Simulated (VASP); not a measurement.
SnO: single point with PBEsol

The system is SnO.

```
Sn O
1.0
     3.87207    0.00000    0.00000
     0.00000    3.87207    0.00000
     0.00000    0.00000    5.13630
Sn O
2 2
Direct
  0.00000 0.50000 0.24253
  0.50000 0.00000 0.75747
  0.00000 0.00000 0.00000
  0.50000 0.50000 0.00000
```

```yaml
Program: VASP 6.6.1
Task: single point
Functional: PBEsol
Potentials_or_basis: VASP PAW PBE potentials, release 64 (Sn_d, O)
Cutoff: 520 eV
k_mesh: 12 × 12 × 10
Occupations: gaussian, width 0.15 eV
Spin: no spin polarisation
```

* Pressure: -8.0 GPa
* Largest force: 1.632 eV/Å
* Band gap on the k mesh: 0.06 eV (least direct gap 1.86 eV)

Forces in eV/Å, atoms in the order of the input:
```
Sn   0.000  0.000 -1.632
Sn   0.000  0.000  1.632
O    0.000  0.000  0.000
O    0.000  0.000  0.000
```

Stress tensor (GPa, compression positive):
```
-7.02  0.00  0.00
 0.00 -7.02  0.00
 0.00  0.00 -9.86
```

Levels at points of the mesh, in eV from the valence-band top:
```csv
k point,band 16,band 17,band 18,band 19,band 20,band 21,band 22,band 23,band 24,band 25
"(0.00, 0.00, 0.00)",-5.33,-2.92,-2.40,-2.40,0.00,1.93,4.29,4.45,4.45,5.29
"(0.50, 0.00, 0.00)",-4.37,-3.99,-3.99,-2.51,-2.51,2.78,2.78,5.56,5.56,5.76
"(0.50, 0.50, 0.00)",-4.50,-1.97,-1.97,-1.80,-1.80,0.06,0.06,4.13,4.13,6.42
"(0.00, 0.00, 0.50)",-3.59,-2.97,-2.42,-2.42,-2.14,1.98,2.94,2.94,3.74,7.40
"(0.50, 0.00, 0.50)",-4.71,-3.96,-3.96,-1.65,-1.65,2.23,2.23,5.20,5.20,6.30
"(0.50, 0.50, 0.50)",-4.90,-2.60,-2.60,-1.80,-1.80,2.19,2.19,3.50,3.50,5.36
```

Run time: 7.1 min on 1 thread of Oxide Virtual Turin-like Processor, on a shared host, peak memory 0.36 GiB.

Caveat: the cell stands under tension; the smearing spreads over this small gap; semilocal functionals underestimate gaps, and a narrow one can read as zero; the PAW data sets were made with another functional, which shifts forces and pressure a little; spin-orbit coupling is left out, which moves the levels of the heavy elements. A k mesh can miss the band edges.
